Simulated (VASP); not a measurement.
# GeSb2Te4 (I-4m2) in VASP: single point with LDA

Aim: the single point of GeSb2Te4 with LDA.

Everything below comes from runs of VASP 6.6.1. Logs are shortened: lines on timing, memory, paths and dates and some standing lists are left out, and cuts for length are marked.

## Step 1: The cell of the first run

The structure is tetragonal, space group I-4m2 (No. 119). The conventional cell has a = 6.119 Å, b = 6.119 Å, c = 12.103 Å, α = 90.00°, β = 90.00°, γ = 90.00°. Ge (site symmetry -4m2) has 6 Te at 3.00 to 3.06 Å within 4.0 Å. Within 4.0 Å of Sb (site symmetry -4m2) lie 6 Te at 3.05 to 3.06 Å. Within 4.0 Å of Sb (site symmetry -4m2) lie 6 Te at 3.05 to 3.06 Å. Te (site symmetry 2mm) has 3 Sb at 3.05 to 3.06 Å and 2 Ge at 3.06 Å within 4.0 Å. Within 4.0 Å of Te (site symmetry 2mm) lie 1 Ge at 3.00 Å and 3 Sb at 3.05 to 3.06 Å.

## Step 2: Single point, LDA

Input file INCAR:

```
SYSTEM = GeSb2Te4
  PREC = Accurate
  ENCUT = 500
  EDIFF = 1E-6
  ISMEAR = 0
  SIGMA = 0.1
  LREAL = .FALSE.
  LASPH = .TRUE.
  NELM = 120
  ALGO = Normal
  ISIF = 2
  LWAVE = .FALSE.
  LCHARG = .TRUE.
  LELF = .TRUE.
  LVHAR = .TRUE.
  NBANDS = 33
  GGA_COMPAT = .FALSE.
```

Input file KPOINTS:

```
regular mesh
0
G
  4 4 4
  0 0 0
```

Input file POSCAR:

```
GeSb2Te4
1.0
   -3.0595750000      3.0595750000      6.0514150000
    3.0595750000     -3.0595750000      6.0514150000
    3.0595750000      3.0595750000     -6.0514150000
Ge Sb Te
1 2 4
Direct
    0.0000000000      0.0000000000      0.0000000000
    0.5000000000      0.5000000000      0.0000000000
    0.2500000000      0.7500000000      0.5000000000
    0.5016200000      0.0016200000      0.5000000000
    0.2481620000      0.2481620000      0.0000000000
    0.9983800000      0.4983800000      0.5000000000
    0.7518380000      0.7518380000      0.0000000000
```

Potentials or basis: VASP PAW LDA potentials, release 64 (Ge_d, Sb, Te).

Started as:

```
> cat potpaw_LDA.64/Ge_d/POTCAR potpaw_LDA.64/Sb/POTCAR potpaw_LDA.64/Te/POTCAR > POTCAR
> mpirun -np 1 vasp_std > vasp.out
```

OUTCAR:

```text
SYSTEM = GeSb2Te4
   PREC = Accurate
   ENCUT = 500
   EDIFF = 1E-6
   ISMEAR = 0
   LREAL = .FALSE.
   LASPH = .TRUE.
   NELM = 120
   ISIF = 2

 ion  position               nearest neighbor table
   1  0.000  0.000  0.000-   5 3.00   7 3.00   6 3.06   4 3.06   4 3.06   6 3.06
   2  0.500  0.500  0.000-   5 3.05   7 3.05   6 3.06   4 3.06   4 3.06   6 3.06
   3  0.250  0.750  0.500-   4 3.05   6 3.05   5 3.06   7 3.06   7 3.06   5 3.06
   4  0.502  0.002  0.500-   3 3.05   2 3.06   1 3.06   2 3.06   1 3.06
   5  0.248  0.248  0.000-   1 3.00   2 3.05   3 3.06   3 3.06
   6  0.998  0.498  0.500-   3 3.05   1 3.06   2 3.06   1 3.06   2 3.06
   7  0.752  0.752  0.000-   1 3.00   2 3.05   3 3.06   3 3.06

  LATTYP: Found a body centered tetragonal cell.
 ALAT       =     6.1191500000
 C/A-ratio  =     1.9778613043

  Lattice vectors:

 A1 = (  -3.0595750000,   3.0595750000,   6.0514150000)
 A2 = (   3.0595750000,  -3.0595750000,   6.0514150000)
 A3 = (   3.0595750000,   3.0595750000,  -6.0514150000)

Analysis of symmetry for initial positions (statically):
=====================================================================
 Subroutine PRICEL returns:
 Original cell was already a primitive cell.

 Routine SETGRP: Setting up the symmetry group for a
 body centered tetragonal supercell.

 Subroutine GETGRP returns: Found  8 space group operations
 (whereof  8 operations were pure point group operations)
 out of a pool of 16 trial point group operations.

The static configuration has the point symmetry D_2d.

Analysis of symmetry for dynamics (positions and initial velocities):
=====================================================================
 Subroutine PRICEL returns:
 Original cell was already a primitive cell.

 Routine SETGRP: Setting up the symmetry group for a
 body centered tetragonal supercell.

 Subroutine GETGRP returns: Found  8 space group operations
 (whereof  8 operations were pure point group operations)
 out of a pool of 16 trial point group operations.

The dynamic configuration has the point symmetry D_2d.

 Subroutine INISYM returns: Found  8 space group operations
 (whereof  8 operations are pure point group operations),
 and found     1 'primitive' translations

----------------------------------------------------------------------------------------

                                     Primitive cell

  volume of cell :     226.5892

  direct lattice vectors                    reciprocal lattice vectors
    -3.059575000  3.059575000  6.051415000     0.000000000  0.163421390  0.082625303
     3.059575000 -3.059575000  6.051415000     0.163421390  0.000000000  0.082625303
     3.059575000  3.059575000 -6.051415000     0.163421390  0.163421390  0.000000000

  length of vectors
     7.439194974  7.439194974  7.439194974     0.183121521  0.183121521  0.231112746

  position of ions in fractional coordinates (direct lattice)
     0.000000000  0.000000000  0.000000000
     0.500000000  0.500000000  0.000000000
     0.250000000  0.750000000  0.500000000
     0.501620000  0.001620000  0.500000000
     0.248162000  0.248162000  0.000000000
     0.998380000  0.498380000  0.500000000
     0.751838000  0.751838000  0.000000000

  ion indices of the primitive-cell ions
   primitive index   ion index
                 1           1
                 2           2
                 3           3
                 4           4
                 5           5
                 6           6
                 7           7

----------------------------------------------------------------------------------------

 KPOINTS: regular mesh

Automatic generation of k-mesh.
 Grid dimensions read from file:
 generate k-points for:    4    4    4

 Generating k-lattice:

  Cartesian coordinates                     Fractional coordinates (reciprocal lattice)
     0.000000000  0.040855348  0.020656326     0.250000000  0.000000000 -0.000000000
     0.040855348  0.000000000  0.020656326     0.000000000  0.250000000 -0.000000000
     0.040855348  0.040855348  0.000000000     0.000000000  0.000000000  0.250000000

  Length of vectors
     0.045780380  0.045780380  0.057778187

  Shift w.r.t. Gamma in fractional coordinates (k-lattice)
     0.000000000  0.000000000  0.000000000

 Subroutine IBZKPT returns following result:
 ===========================================

 Found     13 irreducible k-points:

 Following reciprocal coordinates:
            Coordinates               Weight
  0.000000  0.000000  0.000000      1.000000
  0.250000  0.000000 -0.000000      8.000000
  0.500000  0.000000 -0.000000      4.000000
  0.250000  0.250000 -0.000000      8.000000
  0.500000  0.250000 -0.000000     16.000000
 -0.250000  0.250000  0.000000      4.000000
  0.500000  0.500000 -0.000000      2.000000
  0.250000  0.250000  0.250000      2.000000
 -0.250000  0.250000  0.250000      4.000000
  0.500000  0.500000  0.250000      4.000000
 -0.250000  0.500000  0.250000      8.000000
 -0.250000 -0.250000  0.250000      2.000000
  0.500000  0.500000  0.500000      1.000000
   k-points           NKPTS =     13   k-points in BZ     NKDIM =     13   number of bands    NBANDS=     33
   number of dos      NEDOS =    301   number of ions     NIONS =      7
   total plane-waves  NPLWV = 157464
   dimension x,y,z NGX =    54 NGY =   54 NGZ =   54
   dimension x,y,z NGXF=   108 NGYF=  108 NGZF=  108
   ions per type =               1   2   4
   NGX,Y,Z   is equivalent  to a cutoff of  12.07, 12.07, 12.07 a.u.
   NGXF,Y,Z  is equivalent  to a cutoff of  24.14, 24.14, 24.14 a.u.
 SYSTEM =  GeSb2Te4
   PREC   = accura    normal or accurate (medium, high low for compatibility)
   ISTART =      0    job   : 0-new  1-cont  2-samecut
   ICHARG =      2    charge: 1-file 2-atom 10-const
   ISPIN  =      1    spin polarized calculation?
   LNONCOLLINEAR =      F non collinear calculations
   LSORBIT =      F    spin-orbit coupling
   LASPH  =      T    aspherical Exc in radial PAW
   ENCUT  =  500.0 eV  36.75 Ry    6.06 a.u.  13.56 13.56 13.56*2*pi/ulx,y,z
   NELM   =    120;   NELMIN=  2; NELMDL= -5     # of ELM steps
   EDIFF  = 0.1E-05   stopping-criterion for ELM
   LREAL  =      F    real-space projection
   EDIFFG = 0.1E-04   stopping-criterion for IOM
   NSW    =      0    number of steps for IOM
   IBRION =     -1    ionic relax: 0-MD 1-quasi-New 2-CG
   NFREE  =      0    steps in history (QN), initial steepest desc. (CG)
   ISIF   =      2    stress and relaxation
   ISYM   =      2    0-nonsym 1-usesym 2-fastsym
   POTIM  = 0.5000    time-step for ionic-motion
   TEBEG  =    0.0;   TEEND  =   0.0 temperature during run
   PSTRESS=    0.0 pullay stress
   NELECT =      48.0000    total number of electrons
   NUPDOWN=      -1.0000    fix difference up-down
   EMIN   =  10.00;   EMAX   =-10.00  energy-range for DOS
   EFERMI =   0.00;   METHOD = LEGACY
   ISMEAR =     0;   SIGMA  =   0.10  broadening in eV -4-tet -1-fermi 0-gaus
   EFERMI_NEDOS =   21; number of points for ismear=-14 and -15
   IALGO  =     38    algorithm
   IMIX   =      4    mixing-type and parameters
     AMIX     =   0.40;   BMIX     =  1.00
     AMIX_MAG =   1.60;   BMIX_MAG =  1.00
  volume/ion in A,a.u.               =      32.37       218.44
  Fermi-wavevector in a.u.,A,eV,Ry     =   0.975908  1.844199 12.958139  0.952396
  Thomas-Fermi vector in A             =   2.106485
   LORBIT       =      0    0 simple, 1 ext, 2 COOP (PROOUT), +10 PAW based schemes
   GGA     = CA    functional components
   LHFCALC =     F    Hartree Fock is set to
   AEXX    =    0.0000 exact exchange contribution
   IVDW    =     0    specifies the selected vdW correction
   LEPSILON=     F    determine dielectric tensor
   LRPA    =     F    only Hartree local field effects (RPA)
 non-spin polarized calculation
 Gauss-broadening in eV      SIGMA  =   0.10
  energy-cutoff  :      500.00
  volume of cell :      226.59
 maximum number of plane-waves:      5773
   NGX = 27   NGY = 27   NGZ = 27

 number of electron      47.9999991 magnetization

 Free energy of the ion-electron system (eV)
  ---------------------------------------------------
  ext. energy  EPLUGINS =         0.00000000
  ---------------------------------------------------
  free energy    TOTEN  =       -29.80337054 eV

  energy without entropy =      -29.78628590  energy(sigma->0) =      -29.79482822

 E-fermi :   5.2024     XC(G=0):  -9.3650

 val. band max:        5.1381359917   @ k =  -0.2500   0.2500   0.0000
 cond. band min:       5.2274916570   @ k =   0.5000   0.5000  -0.0000
 fundamental gap:      0.0893556653
 Fermi energy:         5.2023514817

 k-point     1 :       0.0000    0.0000    0.0000
  band No.  band energies     occupation
      1     -19.7539      2.00000
      2     -19.7484      2.00000
      3     -19.7356      2.00000
      4     -19.7326      2.00000
      5     -19.7326      2.00000
      6      -7.5455      2.00000
[... 25 lines left out ...]
     32      10.3635      0.00000
     33      10.4834      0.00000

 k-point     2 :       0.2500    0.0000   -0.0000
  band No.  band energies     occupation
      1     -19.7539      2.00000
      2     -19.7484      2.00000
      3     -19.7356      2.00000
      4     -19.7326      2.00000
      5     -19.7326      2.00000
      6      -7.3066      2.00000
[... 25 lines left out ...]
     32       9.8586      0.00000
     33       9.8924      0.00000
[... 358 lines left out ...]
     32       9.0791      0.00000
     33      10.0126      0.00000

 k-point    13 :       0.5000    0.5000    0.5000
  band No.  band energies     occupation
      1     -19.7539      2.00000
      2     -19.7484      2.00000
      3     -19.7356      2.00000
      4     -19.7326      2.00000
      5     -19.7326      2.00000
      6      -7.0055      2.00000
[... 25 lines left out ...]
     32       9.6430      0.00000
     33       9.6533      0.00000

------------------------ aborting loop because EDIFF is reached ----------------------------------------

  FORCE on cell =-STRESS in cart. coord.  units (eV):
  Direction    XX          YY          ZZ          XY          YZ          ZX
  --------------------------------------------------------------------------------------
  -------------------------------------------------------------------------------------
  Total       -4.5539599     -4.5539599     -4.7014304      0.0000000      0.0000000      0.0000000
  in kB      -32.2003540    -32.2003540    -33.2430955      0.0000000      0.0000000      0.0000000
  external PRESSURE =     -32.5479345 kB  Pullay stress =       0.0000000 kB

 VOLUME and BASIS-vectors are now :
 -----------------------------------------------------------------------------
  energy-cutoff  :      500.00
  volume of cell :      226.59
      direct lattice vectors                 reciprocal lattice vectors
    -3.059575000  3.059575000  6.051415000     0.000000000  0.163421390  0.082625303
     3.059575000 -3.059575000  6.051415000     0.163421390  0.000000000  0.082625303
     3.059575000  3.059575000 -6.051415000     0.163421390  0.163421390  0.000000000

 POSITION                                       TOTAL-FORCE (eV/Angst)
 -----------------------------------------------------------------------------------
      0.00000      0.00000      0.00000        -0.000000     -0.000000      0.000000
      0.00000      0.00000      6.05142        -0.000000     -0.000000      0.000000
      3.05957      0.00000      3.02571        -0.000000     -0.000000      0.000000
      0.00000      3.05958      0.01961         0.000000      0.000000     -0.130562
      0.00000      0.00000      3.00346        -0.000000     -0.000000     -0.073475
      0.00000      3.05958      6.03181         0.000000      0.000000      0.130562
      0.00000      0.00000      9.09937        -0.000000     -0.000000      0.073475
 -----------------------------------------------------------------------------------
    total drift:                               -0.000000      0.000000      0.000000

  FREE ENERGIE OF THE ION-ELECTRON SYSTEM (eV)
  ---------------------------------------------------
  free  energy   TOTEN  =       -29.8033705399 eV

  energy  without entropy=      -29.7862858979  energy(sigma->0) =      -29.79482822
```

Wall time 2.4 min (1 thread of Intel Xeon 8481C, shared host); peak memory 0.36 GiB.

What came out:

* Free energy: -29.8034 eV
* Pressure: -3.3 GPa
* Largest force: 0.131 eV/Å
* Band gap on the k mesh: zero (bands 24 and 25 overlap by 0.09 eV)

Forces on the atoms (eV/Å):
```
Ge   0.000  0.000  0.000
Sb   0.000  0.000  0.000
Sb   0.000  0.000  0.000
Te   0.000  0.000 -0.131
Te   0.000  0.000 -0.073
Te   0.000  0.000  0.131
Te   0.000  0.000  0.073
```

Stress tensor (GPa, compression positive):
```
-3.22  0.00  0.00
 0.00 -3.22  0.00
 0.00  0.00 -3.32
```

Caveat: the cell stands under tension; spin-orbit coupling is left out, which moves the levels of the heavy elements.

The gap in the log of VASP goes by the Fermi energy; the results here count the filled bands.